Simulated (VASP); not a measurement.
Input of a VASP 6.6.1 run:

INCAR

```
SYSTEM = Mo
PREC = Accurate
ENCUT = 400
EDIFF = 1E-6
ISMEAR = 1
SIGMA = 0.1
LREAL = .FALSE.
LASPH = .TRUE.
NELM = 120
ALGO = Normal
ISIF = 2
LWAVE = .FALSE.
LCHARG = .TRUE.
LDIPOL = .TRUE.
IDIPOL = 3
DIPOL = 0.5 0.5 0.662
GGA = PS
LELF = .TRUE.
LVHAR = .TRUE.
LVACPOTAV = .TRUE.
NBANDS = 36
GGA_COMPAT = .FALSE.
NELMDL = -8
```

Contents of KPOINTS:

```
regular mesh
0
G
  12 12 1
  0 0 0
```

POSCAR

```
Mo
1.0
    3.0934661975      0.0000000000      0.0000000000
    0.0000000000      3.0934661975      0.0000000000
    0.0000000000      0.0000000000     25.5532912404
Mo
4
Direct
    0.0000000000      0.0000000000      0.5715299214
    0.5000000000      0.5000000000      0.6308077883
    1.0000000000      0.0000000000      0.6946516283
    0.5000000000      0.5000000000      0.7493331962
```

Potentials or basis: VASP PAW PBE potentials, release 64 (Mo_sv).

The run is started by

```console
$ cat potpaw_PBE.64/Mo_sv/POTCAR > POTCAR
$ mpirun -np 1 vasp_std > vasp.out
```

Question: What does it give for the largest force?

Answer: 1.205 eV/Å.

Question: Predict the band gap on the k mesh.

Answer: Zero (bands 28 and 29 overlap by 2.05 eV).

Forces on the atoms (eV/Å):
```
Mo   0.000  0.000  1.117
Mo   0.000  0.000 -1.205
Mo   0.000  0.000  0.211
Mo   0.000  0.000 -0.123
```

Caveat: the PAW data sets were made with another functional, which shifts forces and pressure a little.

Time and hardware: the PBEsol single point behind this (4 atoms in its input) took 6.5 min of wall time on one MPI rank of Intel Xeon 8481C. The host was shared with other jobs.
